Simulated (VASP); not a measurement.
# CoSi2 in VASP: single point with PBE

Aim: the single point of CoSi2 with PBE.

Program: VASP 6.6.1. These are calculated values, not measurements. Logs are shortened: lines on timing, memory, paths and dates and some standing lists are left out, and cuts for length are marked.

## 1. The cell of the first run

The cell holds a slab with vacuum, 3 atoms: a = 3.952 Å, b = 3.952 Å, c = 19.263 Å, α = 90.00°, β = 90.00°, γ = 120.00°.

## 2. Single point, PBE

Contents of INCAR:

```
SYSTEM = CoSi2
PREC = Accurate
ENCUT = 520
EDIFF = 1E-6
ISMEAR = 1
SIGMA = 0.1
LREAL = .FALSE.
LASPH = .TRUE.
NELM = 120
ALGO = Normal
ISIF = 2
LWAVE = .FALSE.
LCHARG = .FALSE.
LDIPOL = .TRUE.
IDIPOL = 3
DIPOL = 0.5 0.5 0.644
GGA = PE
NBANDS = 16
GGA_COMPAT = .FALSE.
NELMDL = -8
```

Contents of KPOINTS:

```
regular mesh
0
G
  12 12 1
  0 0 0
```

Contents of POSCAR:

```
CoSi2
1.0
    3.9524619132      0.0000000000      0.0000000000
   -1.9762309566      3.4229324243      0.0000000000
    0.0000000000      0.0000000000     19.2631240581
Si Co
2 1
Direct
    1.0000000000      0.0000000000      0.6157406153
    0.3333333333      0.6666666667      0.6763814904
    0.6666666667      0.3333333333      0.6401875159
```

Potentials or basis: VASP PAW PBE potentials, release 64 (Si, Co).

Started as:

```bash
cat potpaw_PBE.64/Si/POTCAR potpaw_PBE.64/Co/POTCAR > POTCAR
mpirun -np 1 vasp_std > vasp.out
```

OUTCAR:

```text
SYSTEM = CoSi2
   PREC = Accurate
   ENCUT = 520
   EDIFF = 1E-6
   ISMEAR = 1
   LREAL = .FALSE.
   LASPH = .TRUE.
   NELM = 120
   ISIF = 2
   GGA = PE
   NELMDL = -8

 ion  position               nearest neighbor table
   1  0.000  0.000  0.616-   3 2.33   3 2.33   3 2.33   2 2.56   2 2.56   2 2.56
   2  0.333  0.667  0.676-   3 2.39   3 2.39   3 2.39   1 2.56   1 2.56   1 2.56
   3  0.667  0.333  0.640-   1 2.33   1 2.33   1 2.33   2 2.39   2 2.39   2 2.39

  LATTYP: Found a hexagonal cell.
 ALAT       =     3.9524619132
 C/A-ratio  =     4.8737026393

  Lattice vectors:

 A1 = (   3.9524619132,   0.0000000000,   0.0000000000)
 A2 = (  -1.9762309566,   3.4229324243,   0.0000000000)
 A3 = (   0.0000000000,   0.0000000000,  19.2631240581)

Analysis of symmetry for initial positions (statically):
=====================================================================
 Subroutine PRICEL returns:
 Original cell was already a primitive cell.

 Routine SETGRP: Setting up the symmetry group for a
 hexagonal supercell.

 Subroutine GETGRP returns: Found  6 space group operations
 (whereof  6 operations were pure point group operations)
 out of a pool of 24 trial point group operations.

The static configuration has the point symmetry C_3v.

Analysis of symmetry for dynamics (positions and initial velocities):
=====================================================================
 Subroutine PRICEL returns:
 Original cell was already a primitive cell.

 Routine SETGRP: Setting up the symmetry group for a
 hexagonal supercell.

 Subroutine GETGRP returns: Found  6 space group operations
 (whereof  6 operations were pure point group operations)
 out of a pool of 24 trial point group operations.

The dynamic configuration has the point symmetry C_3v.

 Subroutine INISYM returns: Found  6 space group operations
 (whereof  6 operations are pure point group operations),
 and found     1 'primitive' translations

----------------------------------------------------------------------------------------

                                     Primitive cell

  volume of cell :     260.6110

  direct lattice vectors                    reciprocal lattice vectors
     3.952461913  0.000000000  0.000000000     0.253006866  0.146073582  0.000000000
    -1.976230957  3.422932424  0.000000000     0.000000000  0.292147164  0.000000000
     0.000000000  0.000000000 19.263124058     0.000000000  0.000000000  0.051912659

  length of vectors
     3.952461913  3.952461913 19.263124058     0.292147164  0.292147164  0.051912659

  position of ions in fractional coordinates (direct lattice)
     0.000000000  0.000000000  0.615740615
     0.333333333  0.666666667  0.676381490
     0.666666667  0.333333333  0.640187516

  ion indices of the primitive-cell ions
   primitive index   ion index
                 1           1
                 2           2
                 3           3

----------------------------------------------------------------------------------------

 KPOINTS: regular mesh

Automatic generation of k-mesh.
 Grid dimensions read from file:
 generate k-points for:   12   12    1

 Generating k-lattice:

  Cartesian coordinates                     Fractional coordinates (reciprocal lattice)
     0.021083905  0.012172798  0.000000000     0.083333333  0.000000000  0.000000000
     0.000000000  0.024345597  0.000000000     0.000000000  0.083333333  0.000000000
     0.000000000  0.000000000  0.051912659     0.000000000  0.000000000  1.000000000

  Length of vectors
     0.024345597  0.024345597  0.051912659

  Shift w.r.t. Gamma in fractional coordinates (k-lattice)
     0.000000000  0.000000000  0.000000000

 Subroutine IBZKPT returns following result:
 ===========================================

 Found     19 irreducible k-points:

 Following reciprocal coordinates:
            Coordinates               Weight
  0.000000  0.000000  0.000000      1.000000
  0.083333  0.000000  0.000000      6.000000
  0.166667  0.000000  0.000000      6.000000
  0.250000  0.000000  0.000000      6.000000
  0.333333  0.000000  0.000000      6.000000
  0.416667  0.000000  0.000000      6.000000
[... 11 lines left out ...]
  0.333333  0.250000  0.000000     12.000000
  0.333333  0.333333  0.000000      2.000000
   k-points           NKPTS =     19   k-points in BZ     NKDIM =     19   number of bands    NBANDS=     16
   number of dos      NEDOS =    301   number of ions     NIONS =      3
   total plane-waves  NPLWV = 129600
   dimension x,y,z NGX =    30 NGY =   30 NGZ =  144
   dimension x,y,z NGXF=    60 NGYF=   60 NGZF=  288
   ions per type =               2   1
   NGX,Y,Z   is equivalent  to a cutoff of  12.62, 12.62, 12.43 a.u.
   NGXF,Y,Z  is equivalent  to a cutoff of  25.24, 25.24, 24.86 a.u.
 SYSTEM =  CoSi2
   PREC   = accura    normal or accurate (medium, high low for compatibility)
   ISTART =      0    job   : 0-new  1-cont  2-samecut
   ICHARG =      2    charge: 1-file 2-atom 10-const
   ISPIN  =      1    spin polarized calculation?
   LNONCOLLINEAR =      F non collinear calculations
   LSORBIT =      F    spin-orbit coupling
   LASPH  =      T    aspherical Exc in radial PAW
   ENCUT  =  520.0 eV  38.22 Ry    6.18 a.u.   7.35  7.35 35.82*2*pi/ulx,y,z
   NELM   =    120;   NELMIN=  2; NELMDL= -8     # of ELM steps
   EDIFF  = 0.1E-05   stopping-criterion for ELM
   LREAL  =      F    real-space projection
   EDIFFG = 0.1E-04   stopping-criterion for IOM
   NSW    =      0    number of steps for IOM
   IBRION =     -1    ionic relax: 0-MD 1-quasi-New 2-CG
   NFREE  =      0    steps in history (QN), initial steepest desc. (CG)
   ISIF   =      2    stress and relaxation
   ISYM   =      2    0-nonsym 1-usesym 2-fastsym
   POTIM  = 0.5000    time-step for ionic-motion
   TEBEG  =    0.0;   TEEND  =   0.0 temperature during run
   PSTRESS=    0.0 pullay stress
   NELECT =      17.0000    total number of electrons
   NUPDOWN=      -1.0000    fix difference up-down
   EMIN   =  10.00;   EMAX   =-10.00  energy-range for DOS
   EFERMI =   0.00;   METHOD = LEGACY
   ISMEAR =     1;   SIGMA  =   0.10  broadening in eV -4-tet -1-fermi 0-gaus
   EFERMI_NEDOS =   21; number of points for ismear=-14 and -15
   IALGO  =     38    algorithm
   IMIX   =      4    mixing-type and parameters
     AMIX     =   0.40;   BMIX     =  1.00
     AMIX_MAG =   1.60;   BMIX_MAG =  1.00
  volume/ion in A,a.u.               =      86.87       586.23
  Fermi-wavevector in a.u.,A,eV,Ry     =   0.659012  1.245353  5.908973  0.434297
  Thomas-Fermi vector in A             =   1.731014
   LORBIT       =      0    0 simple, 1 ext, 2 COOP (PROOUT), +10 PAW based schemes
   GGA     = PE    functional components
   LHFCALC =     F    Hartree Fock is set to
   AEXX    =    0.0000 exact exchange contribution
   IVDW    =     0    specifies the selected vdW correction
   LEPSILON=     F    determine dielectric tensor
   LRPA    =     F    only Hartree local field effects (RPA)
 non-spin polarized calculation
 Methfessel and Paxton  Order N= 1 SIGMA  =   0.10
  energy-cutoff  :      520.00
  volume of cell :      260.61
 maximum number of plane-waves:      7073
 NGX is ok and might be reduce to    30
   NGX = 15   NGY = 15   NGZ = 71

 number of electron      17.0000006 magnetization

 dipolmoment           0.000000      0.000000     -0.018075 electrons x Angstroem

 Free energy of the ion-electron system (eV)
  ---------------------------------------------------
  ext. energy  EPLUGINS =         0.00000000
  ---------------------------------------------------
  free energy    TOTEN  =       -16.92446081 eV

  energy without entropy =      -16.92352042  energy(sigma->0) =      -16.92414734

 E-fermi :  -2.6607     XC(G=0):  -2.7053

 val. band max:       -2.6827267785   @ k =   0.1667   0.0000   0.0000
 cond. band min:      -2.6046006511   @ k =   0.2500   0.2500   0.0000
 fundamental gap:      0.0781261273
 Fermi energy:        -2.6606513572

 k-point     1 :       0.0000    0.0000    0.0000
  band No.  band energies     occupation
      1     -13.5997      2.00000
      2      -7.0207      2.00000
      3      -6.1831      2.00000
      4      -6.1831      2.00000
      5      -3.9152      2.00000
      6      -3.6429      2.00000
[... 8 lines left out ...]
     15       2.1133      0.00000
     16       2.8978      0.00000

 k-point     2 :       0.0833    0.0000    0.0000
  band No.  band energies     occupation
      1     -13.5152      2.00000
      2      -7.1292      2.00000
      3      -6.1834      2.00000
      4      -6.1432      2.00000
      5      -3.8927      2.00000
      6      -3.6594      2.00000
[... 8 lines left out ...]
     15       2.1844      0.00000
     16       2.9303      0.00000

 k-point     3 :       0.1667    0.0000    0.0000
  band No.  band energies     occupation
      1     -13.2637      2.00000
      2      -7.4932      2.00000
      3      -6.1266      2.00000
      4      -6.0242      2.00000
      5      -3.8631      2.00000
      6      -3.7070      2.00000
[... 8 lines left out ...]
     15       2.4572      0.00000
     16       3.0376      0.00000

 k-point     4 :       0.2500    0.0000    0.0000
  band No.  band energies     occupation
      1     -12.8525      2.00000
      2      -8.1048      2.00000
      3      -5.9947      2.00000
      4      -5.8282      2.00000
      5      -4.0209      2.00000
      6      -3.7856      2.00000
[... 8 lines left out ...]
     15       2.9373      0.00000
     16       3.5015      0.00000
[... 229 lines left out ...]
 k-point    17 :       0.2500    0.2500    0.0000
  band No.  band energies     occupation
      1     -11.4874      2.00000
      2      -9.4512      2.00000
      3      -6.9036      2.00000
      4      -5.4157      2.00000
      5      -4.7477      2.00000
      6      -4.0971      2.00000
[... 8 lines left out ...]
     15       4.1837      0.00000
     16       4.2415      0.00000

 k-point    18 :       0.3333    0.2500    0.0000
  band No.  band energies     occupation
      1     -10.8765      2.00000
      2      -9.9903      2.00000
      3      -7.3040      2.00000
      4      -5.2486      2.00000
      5      -4.7634      2.00000
      6      -4.1485      2.00000
[... 8 lines left out ...]
     15       4.0869      0.00000
     16       5.0024      0.00000

 k-point    19 :       0.3333    0.3333    0.0000
  band No.  band energies     occupation
      1     -10.3841      2.00000
      2     -10.3607      2.00000
      3      -7.6002      2.00000
      4      -5.1044      2.00000
      5      -4.8878      2.00000
      6      -4.1366      2.00000
[... 8 lines left out ...]
     15       4.3463      0.00000
     16       4.5543      0.00000

------------------------ aborting loop because EDIFF is reached ----------------------------------------

 vacuum level on the upper side and lower side of the slab       (xc-potential included)        -0.247        -0.019

  FORCE on cell =-STRESS in cart. coord.  units (eV):
  Direction    XX          YY          ZZ          XY          YZ          ZX
  --------------------------------------------------------------------------------------
  -------------------------------------------------------------------------------------
  Total       -4.4969974     -4.4969974     -0.6457471      0.0000000      0.0000000      0.0000000
  in kB      -27.6465206    -27.6465206     -3.9699065      0.0000000      0.0000000      0.0000000
  external PRESSURE =     -19.7543159 kB  Pullay stress =       0.0000000 kB

 VOLUME and BASIS-vectors are now :
 -----------------------------------------------------------------------------
  energy-cutoff  :      520.00
  volume of cell :      260.61
      direct lattice vectors                 reciprocal lattice vectors
     3.952461913  0.000000000  0.000000000     0.253006866  0.146073582  0.000000000
    -1.976230957  3.422932424  0.000000000     0.000000000  0.292147164  0.000000000
     0.000000000  0.000000000 19.263124058     0.000000000  0.000000000  0.051912659

 POSITION                                       TOTAL-FORCE (eV/Angst)
 -----------------------------------------------------------------------------------
      0.00000      0.00000     11.86109        -0.000000      0.000000      0.126971
     -0.00000      2.28195     13.02922        -0.000000      0.000000     -0.832895
      1.97623      1.14098     12.33201         0.000000      0.000000      0.705924
 -----------------------------------------------------------------------------------
    total drift:                               -0.000000     -0.000000      0.000318

  FREE ENERGIE OF THE ION-ELECTRON SYSTEM (eV)
  ---------------------------------------------------
  free  energy   TOTEN  =       -16.9244608059 eV

  energy  without entropy=      -16.9235204156  energy(sigma->0) =      -16.92414734

 vacuum level on the upper side and lower side of the slab         2.045         2.276
```

Run time: 1.9 min. Hardware: 1 thread of Intel Xeon 8481C, shared host; peak memory 0.36 GiB.

What came out:

| Property | Result |
| --- | --- |
| Free energy | -16.9245 eV |
| Largest force | 0.833 eV/Å |
| Band gap on the k mesh | zero (an odd number of electrons rules out a gap without spin polarisation) |

Forces on the atoms (eV/Å):
```
Si   0.000  0.000  0.127
Si   0.000  0.000 -0.833
Co   0.000  0.000  0.706
```

Levels at points of the mesh, in eV from the Fermi level:
```tsv
k point	band 6	band 7	band 8	band 9	band 10	band 11	band 12	band 13
(0.00, 0.00, 0.00)	-0.98	-0.98	1.77	1.84	1.84	1.91	2.93	2.93
(0.50, 0.00, 0.00)	-1.84	-1.01	-0.85	-0.47	0.70	2.81	3.36	5.86
```

Caveat: an odd number of electrons without spin polarisation forces a metal; a magnetic or distorted state may lie lower.

The gap in the log of VASP goes by the Fermi energy; the results here count the filled bands.